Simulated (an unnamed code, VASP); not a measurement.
## Two plane-wave programs on CsH

```
CELL_PARAMETERS angstrom
4.36823 0.00000 0.00000
-2.18411 3.78300 0.00000
0.00000 0.00000 7.84906
ATOMIC_POSITIONS crystal
Cs 0.00000 0.00000 0.00000
Cs 0.00000 0.00000 0.50000
H 0.33333 0.66667 0.25000
H 0.66667 0.33333 0.75000
```

Alike in both runs: task single point; functional PBE; k mesh 12 × 12 × 4; occupations fermi-dirac, width 0.02 eV; no spin polarisation.

```csv
,VASP,unnamed code
version,VASP 6.6.1,unnamed code
potentials or method,"VASP PAW PBE potentials, release 64 (Cs_sv, H)","plane waves, PAW"
plane-wave cutoff (eV),520,420
valence electrons in the cell,20,20
```

|  | VASP | unnamed code | unnamed code less VASP |
| --- | --- | --- | --- |
| gap on the k mesh at the Fermi level (eV) | 2.28 | 2.29 | +0.017 |
| pressure (GPa) | 0.3 | 0.3 | -0.01 |

Neither program's run includes spin-orbit coupling.

Cost of the runs:

|  | VASP | unnamed code |
| --- | --- | --- |
| wall time | not given | 5.8 s |
| run on | 1 core | 2 threads |
| processor | AMD EPYC 9R45 (Zen 5) | Arm Neoverse V2 |
| launch command | `mpirun -np 1 vasp_std > vasp.out` | `dft run input.yaml --threads 2 --pin off --max-ram 2211MiB --backend cpu --events-out ev --progress --plain --runs-dir out` |

Each time is that of a single run on a shared host, so it is rough. A run may also have computed things that aren't shown. The unnamed code was a development build.
